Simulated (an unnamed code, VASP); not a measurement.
## Two plane-wave programs on Li

The input INCAR:

```
  PREC = Accurate
  ENCUT = 750
  EDIFF = 1E-6
  ISMEAR = 1
  SIGMA = 0.1
  LREAL = F
  LASPH = T
  NELM = 120
  ALGO = Normal
  ISIF = 2
  LWAVE = F
  LCHARG = F
  GGA = PE
  NBANDS = 8
  GGA_COMPAT = F
```

Contents of KPOINTS:

```
Automatic mesh
0
Gamma
  20 20 20
```

File POSCAR:

```
Li
1.0
    2.7326704405      0.0000000000      0.0000000000
    0.0000000000      2.7326704405      0.0000000000
    0.0000000000      0.0000000000      2.7326704405
Li
1
Direct
    0.5000000000      0.5000000000      0.5000000000
```

Input for the unnamed code:

```yaml
crystal:
  lattice:
    - [2.7326704405, 0.0, 0.0]
    - [0.0, 2.7326704405, 0.0]
    - [0.0, 0.0, 2.7326704405]
  atoms:
    - { symbol: Li, position: [0.5, 0.5, 0.5] }
basis:
  ecutwfc: 420
kpoints:
  mp_grid: { grid: [20, 20, 20] }
hamiltonian:
  xc: pbe
scf:
  occupations: { method: cold, width: 0.1 }
output:
  forces: true
  eigenvalues: true
  stress: true
```

Alike in both runs: task single point; functional PBE; k mesh 20 × 20 × 20; no spin polarisation.

|  | VASP | unnamed code |
| --- | --- | --- |
| version | VASP 6.6.1 | unnamed code |
| potentials or method | VASP PAW PBE potentials, release 64 (Li_sv) | scalar-relativistic, plane waves, PAW |
| plane-wave cutoff (eV) | 750 | 420 |
| occupations | methfessel-paxton of order 1, width 0.1 eV | cold, width 0.1 eV |
| valence electrons in the cell | 3 | 3 |

```csv
,VASP,unnamed code,unnamed code less VASP
gap on the k mesh at the Fermi level (eV),none,none,-
pressure (GPa),-0.1,0.0,+0.11
```

A gap of «none» marks a metal or a gap that the smearing closes.

How long it took:

- unnamed code: 1.7 s of wall time on 1 thread of an Intel Xeon at 2.7 GHz, started by `dft run input.yaml --threads 1 --pin off --max-ram 2560MiB --backend cpu --events-out ev --progress --plain --runs-dir out`.

Each time is that of a single run on a host shared with other jobs, which can slow it. A time includes anything else that the run computed. The unnamed code was a development build.
